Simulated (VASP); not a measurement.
# HfBrCl in VASP: a series of runs

Runs on HfBrCl. Level: PBE+D3(BJ). Tasks: single point.

Program: VASP 6.6.1. These are calculated values, not measurements. Logs are shortened: lines on timing, memory, paths and dates and some standing lists are left out, and cuts for length are marked.

### Step 1. The cell of the first run

The cell holds a slab with vacuum, 3 atoms: a = 3.325 Å, b = 3.325 Å, c = 32.000 Å, α = 90.00°, β = 90.00°, γ = 120.00°.

### Step 2. Single point, PBE+D3(BJ)

The input, INCAR:

```
SYSTEM = HfBrCl
PREC = Accurate
ENCUT = 400
EDIFF = 1E-6
ISMEAR = 0
SIGMA = 0.1
LREAL = .False.
LASPH = .True.
NELM = 120
ALGO = Normal
ISIF = 2
LWAVE = .False.
LCHARG = .False.
LDIPOL = .True.
IDIPOL = 3
DIPOL = 0.5 0.5 0.500
GGA = PE
IVDW = 12
NBANDS = 19
GGA_COMPAT = .False.
NELMDL = -8
```

The input, KPOINTS:

```
Automatic mesh
0
Gamma
  15 15 1
  0 0 0
```

The input, POSCAR:

```
HfBrCl
1.0
    3.3247120443      0.0000000000      0.0000000000
   -1.6623560221      2.8792850906      0.0000000000
    0.0000000000      0.0000000000     32.0000000000
Hf Cl Br
1 1 1
Direct
    0.0000000000      0.0000000000      0.5017130460
    0.3333333333      0.6666666667      0.5577797574
    0.6666666667      0.3333333333      0.4405071966
```

Potentials or basis: VASP PAW PBE potentials, release 64 (Hf_pv, Cl, Br).

Run with:

```sh
> cat potpaw_PBE.64/Hf_pv/POTCAR potpaw_PBE.64/Cl/POTCAR potpaw_PBE.64/Br/POTCAR > POTCAR
> mpirun -np 1 vasp_std > vasp.out
```

OUTCAR:

```text
SYSTEM = HfBrCl
   PREC = Accurate
   ENCUT = 400
   EDIFF = 1E-6
   ISMEAR = 0
   LREAL = .False.
   LASPH = .True.
   NELM = 120
   ISIF = 2
   GGA = PE
   IVDW = 12
   NELMDL = -8
 IVDW          = 12

 ion  position               nearest neighbor table
   1  0.000  0.000  0.502-   2 2.63   2 2.63   2 2.63   3 2.74   3 2.74   3 2.74
   2  0.333  0.667  0.558-   1 2.63   1 2.63   1 2.63
   3  0.667  0.333  0.441-   1 2.74   1 2.74   1 2.74

  LATTYP: Found a hexagonal cell.
 ALAT       =     3.3247120443
 C/A-ratio  =     9.6248936971

  Lattice vectors:

 A1 = (   3.3247120443,   0.0000000000,   0.0000000000)
 A2 = (  -1.6623560221,   2.8792850906,   0.0000000000)
 A3 = (   0.0000000000,   0.0000000000,  32.0000000000)

Analysis of symmetry for initial positions (statically):
=====================================================================
 Subroutine PRICEL returns:
 Original cell was already a primitive cell.

 Routine SETGRP: Setting up the symmetry group for a
 hexagonal supercell.

 Subroutine GETGRP returns: Found  6 space group operations
 (whereof  6 operations were pure point group operations)
 out of a pool of 24 trial point group operations.

The static configuration has the point symmetry C_3v.

Analysis of symmetry for dynamics (positions and initial velocities):
=====================================================================
 Subroutine PRICEL returns:
 Original cell was already a primitive cell.

 Routine SETGRP: Setting up the symmetry group for a
 hexagonal supercell.

 Subroutine GETGRP returns: Found  6 space group operations
 (whereof  6 operations were pure point group operations)
 out of a pool of 24 trial point group operations.

The dynamic configuration has the point symmetry C_3v.

 Subroutine INISYM returns: Found  6 space group operations
 (whereof  6 operations are pure point group operations),
 and found     1 'primitive' translations

----------------------------------------------------------------------------------------

                                     Primitive cell

  volume of cell :     306.3294

  direct lattice vectors                    reciprocal lattice vectors
     3.324712044  0.000000000  0.000000000     0.300777928  0.173654218  0.000000000
    -1.662356022  2.879285091  0.000000000     0.000000000  0.347308435  0.000000000
     0.000000000  0.000000000 32.000000000     0.000000000  0.000000000  0.031250000

  length of vectors
     3.324712044  3.324712044 32.000000000     0.347308435  0.347308435  0.031250000

  position of ions in fractional coordinates (direct lattice)
     0.000000000  0.000000000  0.501713046
     0.333333333  0.666666667  0.557779757
     0.666666667  0.333333333  0.440507197

  ion indices of the primitive-cell ions
   primitive index   ion index
                 1           1
                 2           2
                 3           3

----------------------------------------------------------------------------------------

 KPOINTS: Automatic mesh

Automatic generation of k-mesh.
 Grid dimensions read from file:
 generate k-points for:   15   15    1

 Generating k-lattice:

  Cartesian coordinates                     Fractional coordinates (reciprocal lattice)
     0.020051862  0.011576948  0.000000000     0.066666667  0.000000000  0.000000000
     0.000000000  0.023153896  0.000000000     0.000000000  0.066666667  0.000000000
     0.000000000  0.000000000  0.031250000     0.000000000  0.000000000  1.000000000

  Length of vectors
     0.023153896  0.023153896  0.031250000

  Shift w.r.t. Gamma in fractional coordinates (k-lattice)
     0.000000000  0.000000000  0.000000000

 Subroutine IBZKPT returns following result:
 ===========================================

 Found     27 irreducible k-points:

 Following reciprocal coordinates:
            Coordinates               Weight
  0.000000  0.000000  0.000000      1.000000
  0.066667 -0.000000  0.000000      6.000000
  0.133333 -0.000000  0.000000      6.000000
  0.200000  0.000000  0.000000      6.000000
  0.266667 -0.000000  0.000000      6.000000
  0.333333  0.000000  0.000000      6.000000
[... 16 lines left out ...]
  0.333333  0.200000  0.000000     12.000000
  0.400000  0.200000  0.000000      6.000000
 [... further k-points ...]
   k-points           NKPTS =     27   k-points in BZ     NKDIM =     27   number of bands    NBANDS=     19
   number of dos      NEDOS =    301   number of ions     NIONS =      3
   total plane-waves  NPLWV = 120960
   dimension x,y,z NGX =    24 NGY =   24 NGZ =  210
   dimension x,y,z NGXF=    48 NGYF=   48 NGZF=  420
   ions per type =               1   1   1
   NGX,Y,Z   is equivalent  to a cutoff of  12.00, 12.00, 10.91 a.u.
   NGXF,Y,Z  is equivalent  to a cutoff of  24.00, 24.00, 21.82 a.u.
 SYSTEM =  HfBrCl
   PREC   = accura    normal or accurate (medium, high low for compatibility)
   ISTART =      0    job   : 0-new  1-cont  2-samecut
   ICHARG =      2    charge: 1-file 2-atom 10-const
   ISPIN  =      1    spin polarized calculation?
   LNONCOLLINEAR =      F non collinear calculations
   LSORBIT =      F    spin-orbit coupling
   LASPH  =      T    aspherical Exc in radial PAW
   ENCUT  =  400.0 eV  29.40 Ry    5.42 a.u.   5.42  5.42 52.18*2*pi/ulx,y,z
   NELM   =    120;   NELMIN=  2; NELMDL= -8     # of ELM steps
   EDIFF  = 0.1E-05   stopping-criterion for ELM
   LREAL  =      F    real-space projection
   EDIFFG = 0.1E-04   stopping-criterion for IOM
   NSW    =      0    number of steps for IOM
   IBRION =     -1    ionic relax: 0-MD 1-quasi-New 2-CG
   NFREE  =      0    steps in history (QN), initial steepest desc. (CG)
   ISIF   =      2    stress and relaxation
   ISYM   =      2    0-nonsym 1-usesym 2-fastsym
   POTIM  = 0.5000    time-step for ionic-motion
   TEBEG  =    0.0;   TEEND  =   0.0 temperature during run
   PSTRESS=    0.0 pullay stress
   NELECT =      24.0000    total number of electrons
   NUPDOWN=      -1.0000    fix difference up-down
   EMIN   =  10.00;   EMAX   =-10.00  energy-range for DOS
   EFERMI =   0.00;   METHOD = LEGACY
   ISMEAR =     0;   SIGMA  =   0.10  broadening in eV -4-tet -1-fermi 0-gaus
   EFERMI_NEDOS =   21; number of points for ismear=-14 and -15
   IALGO  =     38    algorithm
   IMIX   =      4    mixing-type and parameters
     AMIX     =   0.40;   BMIX     =  1.00
     AMIX_MAG =   1.60;   BMIX_MAG =  1.00
  volume/ion in A,a.u.               =     102.11       689.07
  Fermi-wavevector in a.u.,A,eV,Ry     =   0.700512  1.323776  6.676614  0.490717
  Thomas-Fermi vector in A             =   1.784686
   LORBIT       =      0    0 simple, 1 ext, 2 COOP (PROOUT), +10 PAW based schemes
   GGA     = PE    functional components
   LHFCALC =     F    Hartree Fock is set to
   AEXX    =    0.0000 exact exchange contribution
   IVDW    =    12    specifies the selected vdW correction
   LEPSILON=     F    determine dielectric tensor
   LRPA    =     F    only Hartree local field effects (RPA)
 non-spin polarized calculation
 Gauss-broadening in eV      SIGMA  =   0.10
  energy-cutoff  :      400.00
  volume of cell :      306.33
 maximum number of plane-waves:      5697
 NGX is ok and might be reduce to    24
   NGX = 11   NGY = 11   NGZ =105

 number of electron      24.0000001 magnetization

 dipolmoment           0.000000      0.000000      0.017079 electrons x Angstroem

 Free energy of the ion-electron system (eV)
  ---------------------------------------------------
  ext. energy  EPLUGINS =         0.00000000
  ---------------------------------------------------
  free energy    TOTEN  =       -16.98042738 eV

  energy without entropy =      -16.97144809  energy(sigma->0) =      -16.97593773

 E-fermi :  -1.8677     XC(G=0):  -2.4932

 val. band max:       -1.9021694984   @ k =   0.2000   0.2000   0.0000
 cond. band min:      -1.8625704638   @ k =   0.3333   0.2667   0.0000
 fundamental gap:      0.0395990346
 Fermi energy:        -1.8676778510

 k-point     1 :       0.0000    0.0000    0.0000
  band No.  band energies     occupation
      1     -33.6664      2.00000
      2     -33.3287      2.00000
      3     -33.3287      2.00000
      4     -19.7748      2.00000
      5     -19.2643      2.00000
      6      -9.5351      2.00000
[... 11 lines left out ...]
     18       1.4257      0.00000
     19       1.8640      0.00000

 k-point     2 :       0.0667   -0.0000    0.0000
  band No.  band energies     occupation
      1     -33.6626      2.00000
      2     -33.3474      2.00000
      3     -33.3329      2.00000
      4     -19.7341      2.00000
      5     -19.2400      2.00000
      6      -9.4581      2.00000
[... 11 lines left out ...]
     18       1.5822      0.00000
     19       1.9548      0.00000

 k-point     3 :       0.1333   -0.0000    0.0000
  band No.  band energies     occupation
      1     -33.6517      2.00000
      2     -33.3999      2.00000
      3     -33.3447      2.00000
      4     -19.6193      2.00000
      5     -19.1676      2.00000
      6      -9.2404      2.00000
[... 11 lines left out ...]
     18       1.9130      0.00000
     19       2.2009      0.00000

 k-point     4 :       0.2000    0.0000    0.0000
  band No.  band energies     occupation
      1     -33.6358      2.00000
      2     -33.4762      2.00000
      3     -33.3621      2.00000
      4     -19.4530      2.00000
      5     -19.0475      2.00000
      6      -8.9280      2.00000
[... 407 lines left out ...]
     18       3.9505      0.00000
     19       4.2429      0.00000

 k-point    23 :       0.3333    0.2000    0.0000
  band No.  band energies     occupation
      1     -33.6867      2.00000
      2     -33.5732      2.00000
      3     -33.5068      2.00000
      4     -18.8863      2.00000
      5     -18.3562      2.00000
      6      -9.1028      2.00000
[... 11 lines left out ...]
     18       4.1030      0.00000
     19       4.7058      0.00000

 k-point    24 :       0.4000    0.2000    0.0000
  band No.  band energies     occupation
      1     -33.6946      2.00000
      2     -33.5699      2.00000
      3     -33.5165      2.00000
      4     -18.8606      2.00000
      5     -18.3106      2.00000
      6      -9.1826      2.00000
[... 11 lines left out ...]
     18       4.2435      0.00000
     19       5.4369      0.00000

 [... further k-points ...]

------------------------ aborting loop because EDIFF is reached ----------------------------------------

 vacuum level on the upper side and lower side of the slab       (xc-potential included)         0.152        -0.165

 Edisp (eV)   -0.73051

 E8    (eV) :    -0.3401

  FORCE on cell =-STRESS in cart. coord.  units (eV):
  Direction    XX          YY          ZZ          XY          YZ          ZX
  --------------------------------------------------------------------------------------
  -------------------------------------------------------------------------------------
  Total      -0.21251    -0.21251    -0.27235    -0.00000     0.00000    -0.00000
  in kB      -1.11146    -1.11146    -1.42445    -0.00000     0.00000    -0.00000
  external pressure =       -1.22 kB  Pullay stress =        0.00 kB

 VOLUME and BASIS-vectors are now :
 -----------------------------------------------------------------------------
  energy-cutoff  :      400.00
  volume of cell :      306.33
      direct lattice vectors                 reciprocal lattice vectors
     3.324712044  0.000000000  0.000000000     0.300777928  0.173654218  0.000000000
    -1.662356022  2.879285091  0.000000000     0.000000000  0.347308435  0.000000000
     0.000000000  0.000000000 32.000000000     0.000000000  0.000000000  0.031250000

 POSITION                                       TOTAL-FORCE (eV/Angst)
 -----------------------------------------------------------------------------------
      0.00000      0.00000     16.05482         0.000000      0.000000      0.002960
     -0.00000      1.91952     17.84895        -0.000000      0.000000     -0.063504
      1.66236      0.95976     14.09623         0.000000     -0.000000      0.060545
 -----------------------------------------------------------------------------------
    total drift:                                0.000000      0.000000      0.000419

  FREE ENERGIE OF THE ION-ELECTRON SYSTEM (eV)
  ---------------------------------------------------
  free  energy   TOTEN  =       -17.7109370995 eV

  energy  without entropy=      -17.7019578108  energy(sigma->0) =      -17.70644746

 vacuum level on the upper side and lower side of the slab         2.165         1.842
```

Run time: 3.8 min. Hardware: 1 thread of Intel Xeon 8481C, shared host; peak memory 0.42 GiB.

What came out:

```
Free energy                : -17.7109 eV
Largest force              : 0.064 eV/Å
Band gap on the k mesh     : zero (bands 12 and 13 overlap by 0.55 eV)
Dispersion energy per atom : -0.244 eV
```

Forces on the atoms (eV/Å):
```
Hf   0.000  0.000  0.003
Cl   0.000  0.000 -0.064
Br   0.000  0.000  0.061
```

Caveat: spin-orbit coupling is left out, which moves the levels of the heavy elements.

### Step 3. Single point, PBE+D3(BJ)

This run uses another cell than the first one.

The input, INCAR:

```
PREC     = Accurate       # precision mode
ENCUT    = 400            # plane-wave cutoff, eV
EDIFF    = 1E-6           # SCF threshold, eV
ISMEAR   = 0              # smearing method
SIGMA    = 0.1            # smearing width, eV
LREAL    = F              # projectors in reciprocal space
LASPH    = T              # aspherical terms in the spheres
NELM     = 120            # most SCF steps
ALGO     = Normal         # electronic algorithm
ISIF     = 2              # what is computed and relaxed
LWAVE    = F              # write WAVECAR
LCHARG   = F              # write CHGCAR
LDIPOL   = T            
IDIPOL   = 3            
DIPOL    = 0.5 0.5 0.500
GGA      = PE             # functional
IVDW     = 12             # dispersion correction
NBANDS   = 19             # bands
GGA_COMPAT= F            
NELMDL   = -8
```

The input, KPOINTS:

```
Automatic mesh
0
Gamma
  6 6 1
```

The input, POSCAR:

```
HfBrCl
1.0
    3.8668200000      0.0000000000      0.0000000000
   -1.9334100000      3.3487643519      0.0000000000
    0.0000000000      0.0000000000     32.0000000000
Hf Cl Br
1 1 1
Direct
    0.0000000000      0.0000000000      0.5000000000
    0.3333333333      0.6666666667      0.5512450961
    0.6666666667      0.3333333333      0.4487549039
```

Potentials or basis: VASP PAW PBE potentials, release 64 (Hf_pv, Cl, Br).

Run with:

```sh
> cat potpaw_PBE.64/Hf_pv/POTCAR potpaw_PBE.64/Cl/POTCAR potpaw_PBE.64/Br/POTCAR > POTCAR
> mpirun -np 1 vasp_std > vasp.out
```

It took 68 s on 1 thread of Intel Xeon 8481C, shared host; peak memory 0.44 GiB.

Results (log left out):

* Free energy: -16.6232 eV
* Largest force: 0.866 eV/Å
* Band gap on the k mesh: zero (bands 12 and 13 overlap by 0.56 eV)
* Dispersion energy per atom: -0.185 eV

Forces on the atoms (eV/Å):
```
Hf   0.000  0.000  0.638
Cl   0.000  0.000 -0.866
Br   0.000  0.000  0.227
```

Levels at points of the mesh, in eV from the Fermi level:
```
           k point  band 8  band 9  band 10  band 11  band 12  band 13  band 14  band 15  band 16  band 17
(0.00, 0.00, 0.00)   -5.63   -5.25    -4.64    -4.64     0.01     0.10     0.10     0.44     1.87     1.87
(0.50, 0.00, 0.00)   -5.90   -5.72    -5.53    -5.23    -1.10     1.78     1.82     2.29     2.47     2.69
```

Caveat: spin-orbit coupling is left out, which moves the levels of the heavy elements.

The gap in the log of VASP goes by the Fermi energy; the results here count the filled bands.